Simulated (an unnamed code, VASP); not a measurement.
# One calculation of Al3Cu, two programs

File POSCAR:

```
Al3Cu
1.0
    2.7556511709      0.0068593713      0.0121407218
    0.0068593713      2.8282971855      0.0047033599
    0.0328311123      0.0127188925      7.5882174053
Al Cu
3 1
Direct
   -0.0228853893     -0.0222252180      0.4968470408
    0.4830251217      0.4898903899      0.2382610015
    0.4760903076      0.5384974517      0.7670720734
    0.0095014776      0.0128975920      0.0065834851
```

The input INCAR.step1:

```
SYSTEM = Al3Cu
ALGO = Normal
EDIFF = 1E-4
ENCUT = 520
GGA = PE
ISMEAR = 0
LASPH = .TRUE.
LCHARG = .FALSE.
LREAL = .FALSE.
LWAVE = .TRUE.
NBANDS = 18
NELM = 60
PREC = Accurate
SIGMA = 0.1
```

File INCAR.step2:

```
SYSTEM = Al3Cu
ALGO = Normal
EDIFF = 1E-6
ENCUT = 520
ISIF = 2
ISMEAR = 0
ISTART = 1
LASPH = .TRUE.
LCHARG = .FALSE.
LMIXTAU = .TRUE.
LREAL = .FALSE.
LWAVE = .FALSE.
METAGGA = R2SCAN
NBANDS = 18
NELM = 60
PREC = Accurate
SIGMA = 0.1
```

Contents of KPOINTS:

```
k-points
0
G
  10 10 4
  0 0 0
```

Input for the unnamed code:

```yaml
crystal:
  lattice:
    - [2.7556511709, 0.0068593713, 0.0121407218]
    - [0.0068593713, 2.8282971855, 0.0047033599]
    - [0.0328311123, 0.0127188925, 7.5882174053]
  atoms:
    - { symbol: Al, position: [-0.0228853893, -0.022225218, 0.4968470408] }
    - { symbol: Al, position: [0.4830251217, 0.4898903899, 0.2382610015] }
    - { symbol: Al, position: [0.4760903076, 0.5384974517, 0.7670720734] }
    - { symbol: Cu, position: [0.0095014776, 0.012897592, 0.0065834851] }
basis:
  ecutwfc: 500
kpoints:
  mp_grid: { grid: [10, 10, 4] }
hamiltonian:
  xc: r2scan
scf:
  occupations: { method: gaussian, width: 0.1 }
output:
  forces: true
  stress: true
  eigenvalues: true
```

Change from the starting cell: all atoms moved at random (sigma 0.07 Å), cell strained at random (1 %).

Alike in both runs: task single point; functional r2SCAN; k mesh 10 × 10 × 4; occupations gaussian, width 0.1 eV; no spin polarisation.

```csv
,VASP,unnamed code
version,VASP 6.6.1,unnamed code
potentials or method,"VASP PAW PBE potentials, release 64 (Al, Cu)","scalar-relativistic, plane waves, PAW"
plane-wave cutoff (eV),520,500
valence electrons in the cell,20,28
```

The unnamed code gave:

* gap on the k mesh at the Fermi level (eV): none
* pressure (GPa): -1.3
* traceless stress, the component that is largest in VASP (GPa): -2.63
* rms of the force components (eV/Å): 0.320

Task: What did VASP give for the same quantities?

Result: gap on the k mesh at the Fermi level (eV): none; pressure (GPa): -1.4; traceless stress, the component that is largest in VASP (GPa): -2.61; rms of the force components (eV/Å): 0.311.

VASP's potentials were made for PBE, not for r2SCAN. Atom by atom the forces differ by 0.009 eV/Å (rms over components). A gap of «none» marks a metal or a gap that the smearing closes. With one functional, cell and mesh, what is left measures potentials, basis and numerics. VASP's potentials hold 20 valence electrons a cell and the unnamed code's 28, so a difference there can come from the potentials and not from the codes.

Cost of the runs:

|  | unnamed code | VASP |
| --- | --- | --- |
| wall time | 99 s | not given |
| run on | 1 thread | 1 core |
| processor | AMD EPYC (Zen 3) | Intel Xeon Platinum 8375C (Ice Lake) |
| launch command | `dft run input.yaml --threads 1 --pin off --max-ram 2560MiB --backend cpu --events-out ev --progress --plain --runs-dir out` | `mpirun -np 1 vasp_std > vasp.out` |

Each time is that of a single run on a shared host, so it is rough. A run may also have computed things that aren't shown. The unnamed code was a development build.
